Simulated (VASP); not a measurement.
Set up this calculation in VASP 6.6.1, as the native input.

| Item | Value |
| --- | --- |
| Task | relaxation of cell and atoms |
| Functional | PBE |
| Potentials or basis | VASP PAW PBE potentials, release 64 (Ca_sv, Si, N) |
| Cutoff | 600 eV |
| k mesh | 12 × 12 × 8 |
| Occupations | gaussian, width 0.1 eV |
| Spin | no spin polarisation |
| Dipole correction | no |
| Further INCAR settings | ALGO = Normal; EDIFF = 1e-07; IBRION = 2; EDIFFG = -0.01; NSW = 100; ISIF = 3 |

The structure of Ca2SiN2 lies in POSCAR:

```
Ca2SiN2
1.0
    5.5012294988      0.0000000000      0.0000000000
   -2.7506147494      4.7642044980      0.0000000000
    0.0000000000      0.0000000000      5.1401488342
Ca Si N
2 1 2
Direct
    0.3333333333      0.6666666667      0.5000000000
    0.6666666667      0.3333333333      0.5000000000
    0.0000000000      0.0000000000      0.5000000000
    0.0000000000      0.0000000000      0.1145804835
    0.0000000000      0.0000000000      0.8854195165
```

The cell was generated, and may not be a known phase.

One way to write it, as run:

INCAR

```
SYSTEM = Ca2SiN2
PREC = Accurate ; ENCUT = 600
EDIFF = 1E-7 ; ISMEAR = 0
SIGMA = 0.1 ; LREAL = .FALSE.
LASPH = .TRUE. ; NELM = 120
ALGO = Normal ; ISIF = 3
LWAVE = .FALSE. ; LCHARG = .FALSE.
GGA = PE ; IBRION = 2
NSW = 100 ; EDIFFG = -0.01
GGA_COMPAT = .FALSE. ; NELMIN = 4
```

KPOINTS

```
regular mesh
0
G
  12 12 8
  0 0 0
```

Potentials or basis: VASP PAW PBE potentials, release 64 (Ca_sv, Si, N).

The run is started by

```sh
$ cat potpaw_PBE.64/Ca_sv/POTCAR potpaw_PBE.64/Si/POTCAR potpaw_PBE.64/N/POTCAR > POTCAR
$ mpirun -np 1 vasp_std > vasp.out
```

Results of the run:

```yaml
Relaxed_volume: 27.26 Å³/atom
Relaxed_cell: a = 5.559 Å, b = 5.559 Å, c = 5.092 Å, α = 90.00°, β = 90.00°, γ = 120.00°
Space_group_after_relaxing_to_0.1_Å: P6/mmm (No. 191)
Energy_gained_by_relaxing: 2.0 meV/atom
Ionic_steps: 9
Pressure_after_relaxing: 0.0 GPa
Band_gap_on_the_k_mesh: zero (bands 17 and 18 overlap by 0.88 eV)
```

Caveat: the standard files for N, O and F lose accuracy on very short bonds.

Wall time 50 min on 1 thread of Intel(R) Xeon(R) Platinum 8375C CPU @ 2.90GHz (Ice Lake), on a shared host, peak memory 0.56 GiB.
